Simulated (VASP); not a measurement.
Wanted: the native input for a VASP 6.6.1 run.

* Task: single point
* Functional: PBE
* Potentials or basis: VASP PAW PBE potentials, release 64 (Hf_pv, B)
* Cutoff: 500 eV
* k mesh: 10 × 10 × 10
* Occupations: gaussian, width 0.05 eV
* Spin: non-collinear spin, zero start, spin-orbit coupling
* Starting moments: [[0.0, 0.0, 0.0], [0.0, 0.0, 0.0]] μB
* Dipole correction: no
* Further INCAR settings: ALGO = Normal; EDIFF = 1e-06; NBANDS = 25

The structure of HfB lies in POSCAR:

```
HfB
1.0
    0.0000000000      2.3100005622      2.3100005622
    2.3100005622      0.0000000000      2.3100005622
    2.3100005622      2.3100005622      0.0000000000
Hf B
1 1
Direct
    0.5000000000      0.5000000000      0.5000000000
    0.0000000000      0.0000000000      0.0000000000
```

One way to write it, as run:

INCAR

```
ALGO = Normal
EDIFF = 1E-6
ENCUT = 500
GGA = PE
GGA_COMPAT = False
ISIF = 2
ISMEAR = 0
LASPH = True
LCHARG = False
LMAXMIX = 4
LNONCOLLINEAR = True
LORBIT = 11
LORBMOM = True
LREAL = False
LSORBIT = True
LWAVE = False
MAGMOM = 0 0 0 0 0 0
NBANDS = 25
NELM = 200
PREC = Accurate
SIGMA = 0.05
```

KPOINTS

```
k-points
0
Gamma
  10 10 10
```

Potentials or basis: VASP PAW PBE potentials, release 64 (Hf_pv, B).

Command:

```console
$ cat potpaw_PBE.64/Hf_pv/POTCAR potpaw_PBE.64/B/POTCAR > POTCAR
$ mpirun -np 1 vasp_ncl > vasp.out
```

It gave:

| Property | Result |
| --- | --- |
| Pressure | 29.8 GPa |
| Net moment | 0.00 μB per cell |
| Valence electrons inside the program's atomic spheres | Hf 8.96; B 1.95 |

Caveat: the cell stands under pressure.

It took 49 s on 1 thread of Intel Xeon 8481C, with other jobs on the host, peak memory 0.22 GiB.
